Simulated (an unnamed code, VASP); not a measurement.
**Two plane-wave programs on TiAlF**

Contents of INCAR:

```
SYSTEM = TiAlF
PREC = Accurate
ENCUT = 600
EDIFF = 1E-6
ISMEAR = 0
SIGMA = 0.1
LREAL = .False.
LASPH = .True.
NELM = 60
ALGO = Normal
ISIF = 3
LWAVE = .False.
LCHARG = .False.
GGA = PE
IBRION = 2
NSW = 90
EDIFFG = -0.04
```

File KPOINTS:

```
Automatic mesh
0
Gamma
  6 6 4
  0 0 0
```

File POSCAR:

```
TiAlF
1.0
    3.3273457272      0.0000000000      0.0000000000
    0.0000000000      3.3273457272      0.0000000000
    0.0000000000      0.0000000000      4.1810683742
Ti Al F
1 1 1
Direct
    0.5000000000      0.5000000000      0.5000000000
    0.0000000000      0.0000000000      0.0000000000
    0.5000000000      0.5000000000      0.0000000000
```

Input for the unnamed code:

```yaml
crystal:
  lattice:
    - [3.3273457272, 0.0, 0.0]
    - [0.0, 3.3273457272, 0.0]
    - [0.0, 0.0, 4.1810683742]
  atoms:
    - { symbol: Ti, position: [0.5, 0.5, 0.5] }
    - { symbol: Al, position: [0.0, 0.0, 0.0] }
    - { symbol: F, position: [0.5, 0.5, 0.0] }
basis:
  ecutwfc: 420
kpoints:
  mp_grid: { grid: [6, 6, 4] }
hamiltonian:
  xc: pbe
scf:
  occupations: { method: gaussian, width: 0.1 }
  lower_state_search: "off"
output:
  forces: true
  stress: true
  eigenvalues: true
relax:
  adjacent_minimum: "off"
  f_tol: 0.04
  max_steps: 70
  cell: { stress_tol: 0.4 }
```

Alike in both runs: task relaxation of cell and atoms; functional PBE; k mesh 6 × 6 × 4; occupations gaussian, width 0.1 eV; no spin polarisation.

|  | VASP | unnamed code |
| --- | --- | --- |
| version | VASP 6.6.1 | unnamed code |
| potentials or method | VASP PAW PBE potentials, release 64 (Ti_sv, Al, F) | scalar-relativistic, plane waves, PAW |
| plane-wave cutoff (eV) | 600 | 420 |
| valence electrons in the cell | 22 | 22 |

```tsv
	VASP	unnamed code	unnamed code less VASP
gap on the k mesh at the Fermi level, each at its own relaxed structure (eV)	none	none	-
relaxed volume (Å³/atom)	15.05	15.13	+0.084
relaxed length of the cell vector where the two differ most in proportion (Å)	3.252	3.270	+0.0175
```

A gap of «none» marks a metal or a gap that the smearing closes.

The k mesh is coarse, so the values compare programs but aren't converged.

Cost of the runs:

|  | unnamed code | VASP |
| --- | --- | --- |
| wall time | 18 s | not given |
| run on | 1 thread | 1 core |
| processor | Intel Xeon at 2.5 GHz (Skylake/Cascade Lake) | Intel Xeon 8259CL |
| launch command | `dft run input.yaml --threads 1 --pin off --max-ram 2560MiB --backend cpu --events-out ev --progress --plain --runs-dir out` | `mpirun -np 1 vasp_std > vasp.out` |

Each time is that of a single run on a shared host, so it is rough. The unnamed code's time covers its whole relaxation, of 5 steps. The unnamed code was a development build.
